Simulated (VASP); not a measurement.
# Br (Im-3m) in VASP: relaxation of cell and atoms with PBE

Aim: the relaxation of cell and atoms of Br with PBE.

Program: VASP 6.6.1. These are calculated values, not measurements. Logs are shortened: lines on timing, memory, paths and dates and some standing lists are left out, and cuts for length are marked.

**1. The cell of the first run**

The structure is cubic, space group Im-3m (No. 229). Conventional cell: a = 3.352 Å, b = 3.352 Å, c = 3.352 Å, α = 90.00°, β = 90.00°, γ = 90.00°. Within 3.8 Å of Br (site symmetry m-3m) lie 14 Br at 2.90 to 3.35 Å.

**2. Relaxation of cell and atoms, PBE, target pressure 25 GPa, at which the enthalpy is minimised**

The input, INCAR:

```
SYSTEM = Br
ALGO = Normal
EDIFF = 1E-7
EDIFFG = -0.005
ENCUT = 500
GGA = PE
GGA_COMPAT = .FALSE.
IBRION = 2
ISIF = 3
ISMEAR = -1
LASPH = .TRUE.
LCHARG = .FALSE.
LREAL = .FALSE.
LWAVE = .FALSE.
NELM = 120
NELMIN = 4
NSW = 32
PREC = Accurate
PSTRESS = 250.0
SIGMA = 0.1
```

The input, KPOINTS:

```
k-points
0
G
  16 16 16
  0 0 0
```

The input, POSCAR:

```
Br
1.0
   -1.6757651531      1.6757651531      1.6757651531
    1.6757651531     -1.6757651531      1.6757651531
    1.6757651531      1.6757651531     -1.6757651531
Br
1
Direct
    0.0000000000      0.0000000000      0.0000000000
```

Potentials or basis: VASP PAW PBE potentials, release 64 (Br).

Launch:

```sh
> cat potpaw_PBE.64/Br/POTCAR > POTCAR
> mpirun -np 1 vasp_std > vasp.out
```

OUTCAR:

```text
SYSTEM = Br
   EDIFF = 1E-7
   EDIFFG = -0.005
   ENCUT = 500
   GGA = PE
   IBRION = 2
   ISIF = 3
   ISMEAR = -1
   LASPH = .TRUE.
   LREAL = .FALSE.
   NELM = 120
   NELMIN = 4
   NSW = 32
   PREC = Accurate
   PSTRESS = 250.0

 ion  position               nearest neighbor table
   1  0.000  0.000  0.000-

  LATTYP: Found a body centered cubic cell.
 ALAT       =     3.3515303062

  Lattice vectors:

 A1 = (  -1.6757651531,   1.6757651531,   1.6757651531)
 A2 = (   1.6757651531,  -1.6757651531,   1.6757651531)
 A3 = (   1.6757651531,   1.6757651531,  -1.6757651531)

Analysis of symmetry for initial positions (statically):
=====================================================================
 Subroutine PRICEL returns:
 Original cell was already a primitive cell.

 Routine SETGRP: Setting up the symmetry group for a
 body centered cubic supercell.

 Subroutine GETGRP returns: Found 48 space group operations
 (whereof 48 operations were pure point group operations)
 out of a pool of 48 trial point group operations.

The static configuration has the point symmetry O_h .

Analysis of symmetry for dynamics (positions and initial velocities):
=====================================================================
 Subroutine PRICEL returns:
 Original cell was already a primitive cell.

 Routine SETGRP: Setting up the symmetry group for a
 body centered cubic supercell.

 Subroutine GETGRP returns: Found 48 space group operations
 (whereof 48 operations were pure point group operations)
 out of a pool of 48 trial point group operations.

The dynamic configuration has the point symmetry O_h .

 Subroutine INISYM returns: Found 48 space group operations
 (whereof 48 operations are pure point group operations),
 and found     1 'primitive' translations

----------------------------------------------------------------------------------------

                                     Primitive cell

  volume of cell :      18.8235

  direct lattice vectors                    reciprocal lattice vectors
    -1.675765153  1.675765153  1.675765153     0.000000000  0.298371164  0.298371164
     1.675765153 -1.675765153  1.675765153     0.298371164  0.000000000  0.298371164
     1.675765153  1.675765153 -1.675765153     0.298371164  0.298371164  0.000000000

  length of vectors
     2.902510387  2.902510387  2.902510387     0.421960547  0.421960547  0.421960547

  position of ions in fractional coordinates (direct lattice)
     0.000000000  0.000000000  0.000000000

  ion indices of the primitive-cell ions
   primitive index   ion index
                 1           1

----------------------------------------------------------------------------------------

 KPOINTS: k-points

Automatic generation of k-mesh.
 Grid dimensions read from file:
 generate k-points for:   16   16   16

 Generating k-lattice:

  Cartesian coordinates                     Fractional coordinates (reciprocal lattice)
     0.000000000  0.018648198  0.018648198     0.062500000  0.000000000  0.000000000
     0.018648198  0.000000000  0.018648198     0.000000000  0.062500000  0.000000000
     0.018648198  0.018648198  0.000000000     0.000000000  0.000000000  0.062500000

  Length of vectors
     0.026372534  0.026372534  0.026372534

  Shift w.r.t. Gamma in fractional coordinates (k-lattice)
     0.000000000  0.000000000  0.000000000

 Subroutine IBZKPT returns following result:
 ===========================================

 Found    145 irreducible k-points:

 Following reciprocal coordinates:
            Coordinates               Weight
  0.000000  0.000000  0.000000      1.000000
  0.062500  0.000000  0.000000     12.000000
  0.125000  0.000000  0.000000     12.000000
  0.187500  0.000000  0.000000     12.000000
  0.250000  0.000000  0.000000     12.000000
  0.312500  0.000000  0.000000     12.000000
[... 16 lines left out ...]
  0.187500  0.187500  0.000000     24.000000
  0.250000  0.187500 -0.000000     48.000000
 [... further k-points ...]
   k-points           NKPTS =    145   k-points in BZ     NKDIM =    145   number of bands    NBANDS=      7
   number of dos      NEDOS =    301   number of ions     NIONS =      1
   total plane-waves  NPLWV =  13824
   dimension x,y,z NGX =    24 NGY =   24 NGZ =   24
   dimension x,y,z NGXF=    48 NGYF=   48 NGZF=   48
   ions per type =               1
   NGX,Y,Z   is equivalent  to a cutoff of  13.75, 13.75, 13.75 a.u.
   NGXF,Y,Z  is equivalent  to a cutoff of  27.49, 27.49, 27.49 a.u.
 SYSTEM =  Br
   PREC   = accura    normal or accurate (medium, high low for compatibility)
   ISTART =      0    job   : 0-new  1-cont  2-samecut
   ICHARG =      2    charge: 1-file 2-atom 10-const
   ISPIN  =      1    spin polarized calculation?
   LNONCOLLINEAR =      F non collinear calculations
   LSORBIT =      F    spin-orbit coupling
   LASPH  =      T    aspherical Exc in radial PAW
   ENCUT  =  500.0 eV  36.75 Ry    6.06 a.u.   5.29  5.29  5.29*2*pi/ulx,y,z
   NELM   =    120;   NELMIN=  4; NELMDL= -5     # of ELM steps
   EDIFF  = 0.1E-06   stopping-criterion for ELM
   LREAL  =      F    real-space projection
   EDIFFG = -.5E-02   stopping-criterion for IOM
   NSW    =     32    number of steps for IOM
   IBRION =      2    ionic relax: 0-MD 1-quasi-New 2-CG
   NFREE  =      1    steps in history (QN), initial steepest desc. (CG)
   ISIF   =      3    stress and relaxation
   ISYM   =      2    0-nonsym 1-usesym 2-fastsym
   POTIM  = 0.5000    time-step for ionic-motion
   TEBEG  =    0.0;   TEEND  =   0.0 temperature during run
   PSTRESS=  250.0 pullay stress
   NELECT =       7.0000    total number of electrons
   NUPDOWN=      -1.0000    fix difference up-down
   EMIN   =  10.00;   EMAX   =-10.00  energy-range for DOS
   EFERMI =   0.00;   METHOD = LEGACY
   ISMEAR =    -1;   SIGMA  =   0.10  broadening in eV -4-tet -1-fermi 0-gaus
   EFERMI_NEDOS =   21; number of points for ismear=-14 and -15
   IALGO  =     38    algorithm
   IMIX   =      4    mixing-type and parameters
     AMIX     =   0.40;   BMIX     =  1.00
     AMIX_MAG =   1.60;   BMIX_MAG =  1.00
  volume/ion in A,a.u.               =      18.82       127.03
  Fermi-wavevector in a.u.,A,eV,Ry     =   1.177265  2.224709 18.857045  1.385954
  Thomas-Fermi vector in A             =   2.313615
   LORBIT       =      0    0 simple, 1 ext, 2 COOP (PROOUT), +10 PAW based schemes
   GGA     = PE    functional components
   LHFCALC =     F    Hartree Fock is set to
   AEXX    =    0.0000 exact exchange contribution
   IVDW    =     0    specifies the selected vdW correction
   LEPSILON=     F    determine dielectric tensor
   LRPA    =     F    only Hartree local field effects (RPA)
 conjugate gradient relaxation of ions
 non-spin polarized calculation
  energy-cutoff  :      500.00
  volume of cell :       18.82
 maximum number of plane-waves:       490
 NGX is ok and might be reduce to    24

 number of electron       7.0000001 magnetization

 Free energy of the ion-electron system (eV)
  ---------------------------------------------------
  ext. energy  EPLUGINS =         0.00000000
  ---------------------------------------------------
  free energy    TOTEN  =        -0.60271760 eV

  energy without entropy =       -0.56771272  energy(sigma->0) =       -0.58521516

 E-fermi :   5.9585     XC(G=0): -10.9486

 val. band max:        5.9362269360   @ k =   0.2500   0.2500   0.0000
 cond. band min:       5.9792916895   @ k =   0.1875   0.0625   0.0000
 fundamental gap:      0.0430647536
 Fermi energy:         5.9584795207

 k-point     1 :       0.0000    0.0000    0.0000
  band No.  band energies     occupation
      1     -12.2469      2.00000
      2       7.3973      0.00000
      3       7.3973      0.00000
      4       7.3973      0.00000
      5      16.4787      0.00000
      6      18.6987      0.00000
      7      18.6987      0.00000

 k-point     2 :       0.0625    0.0000    0.0000
  band No.  band energies     occupation
      1     -12.1680      2.00000
      2       6.9190      0.00013
      3       7.2506      0.00000
      4       7.3740      0.00000
      5      16.8229      0.00000
      6      18.3740      0.00000
      7      18.5938      0.00000

 k-point     3 :       0.1250    0.0000    0.0000
  band No.  band energies     occupation
      1     -11.9341      2.00000
      2       5.7228      1.82695
      3       6.8645      0.00023
      4       7.3066      0.00000
      5      16.9092      0.00000
      6      17.6425      0.00000
      7      18.8140      0.00000

 k-point     4 :       0.1875    0.0000    0.0000
  band No.  band energies     occupation
      1     -11.5554      2.00000
      2       4.1919      2.00000
      3       6.3552      0.03715
      4       7.2036      0.00001
      5      15.9657      0.00000
      6      16.8268      0.00000
      7      19.8307      0.00000

 k-point     5 :       0.2500    0.0000    0.0000
  band No.  band energies     occupation
      1     -11.0524      2.00000
      2       2.5801      2.00000
      3       5.8311      1.56268
      4       7.0795      0.00003
      5      14.9285      0.00000
      6      16.0825      0.00000
      7      20.7345      0.00000
[... 161 lines left out ...]
 k-point    22 :       0.4375    0.1250   -0.0000
  band No.  band energies     occupation
      1      -9.0595      2.00000
      2      -1.2550      2.00000
      3       3.7054      2.00000
      4       6.1453      0.26758
      5      13.9304      0.00000
      6      15.8793      0.00000
      7      22.3255      0.00000

 k-point    23 :       0.1875    0.1875    0.0000
  band No.  band energies     occupation
      1     -10.3314      2.00000
      2       1.3783      2.00000
      3       4.3313      2.00000
      4       6.3373      0.04425
      5      15.3127      0.00000
      6      16.5695      0.00000
      7      20.4216      0.00000

 k-point    24 :       0.2500    0.1875   -0.0000
  band No.  band energies     occupation
      1      -9.7776      2.00000
      2       0.4330      2.00000
      3       3.5070      2.00000
      4       6.1344      0.29376
      5      14.9845      0.00000
      6      16.7060      0.00000
      7      20.5978      0.00000

 [... further k-points ...]
[... 5 lines left out ...]
  --------------------------------------------------------------------------------------
  -------------------------------------------------------------------------------------
  Total        2.9410506      2.9410506      2.9410506      0.0000000      0.0000000      0.0000000
  in kB      250.3304187    250.3304187    250.3304187      0.0000000      0.0000000      0.0000000
  external PRESSURE =       0.3304187 kB  Pullay stress =     250.0000000 kB

 VOLUME and BASIS-vectors are now :
 -----------------------------------------------------------------------------
  energy-cutoff  :      500.00
  volume of cell :       18.82
      direct lattice vectors                 reciprocal lattice vectors
    -1.675765153  1.675765153  1.675765153     0.000000000  0.298371164  0.298371164
     1.675765153 -1.675765153  1.675765153     0.298371164  0.000000000  0.298371164
     1.675765153  1.675765153 -1.675765153     0.298371164  0.298371164  0.000000000

 POSITION                                       TOTAL-FORCE (eV/Angst)
 -----------------------------------------------------------------------------------
      0.00000      0.00000      0.00000         0.000000     -0.000000      0.000000
 -----------------------------------------------------------------------------------
    total drift:                                0.000000     -0.000000     -0.000000

  FREE ENERGIE OF THE ION-ELECTRON SYSTEM (eV)
  ---------------------------------------------------
  free  energy   TOTEN  =        -0.6027176008 eV

  energy  without entropy=       -0.5677127166  energy(sigma->0) =       -0.58521516

  enthalpy is  TOTEN    =         2.3344510430 eV   P V=        2.9371686437

 reached required accuracy - stopping structural energy minimisation
```

It took 13 s on 1 thread of Intel Xeon 8481C, shared host; peak memory 0.15 GiB.

Results:

```
Free energy             : -0.6027 eV
Pressure after relaxing : 25.0 GPa
Band gap on the k mesh  : zero (an odd number of electrons rules out a gap without spin polarisation)
```

Final structure:
```
Br
1.0
    -1.67577    1.67577    1.67577
     1.67577   -1.67577    1.67577
     1.67577    1.67577   -1.67577
Br
1
Direct
  0.00000 0.00000 0.00000
```

Caveat: the cell is relaxed towards a set pressure, so the run minimises the enthalpy, not the energy; an odd number of electrons without spin polarisation forces a metal; a magnetic or distorted state may lie lower.

The gap in the log of VASP goes by the Fermi energy; the results here count the filled bands.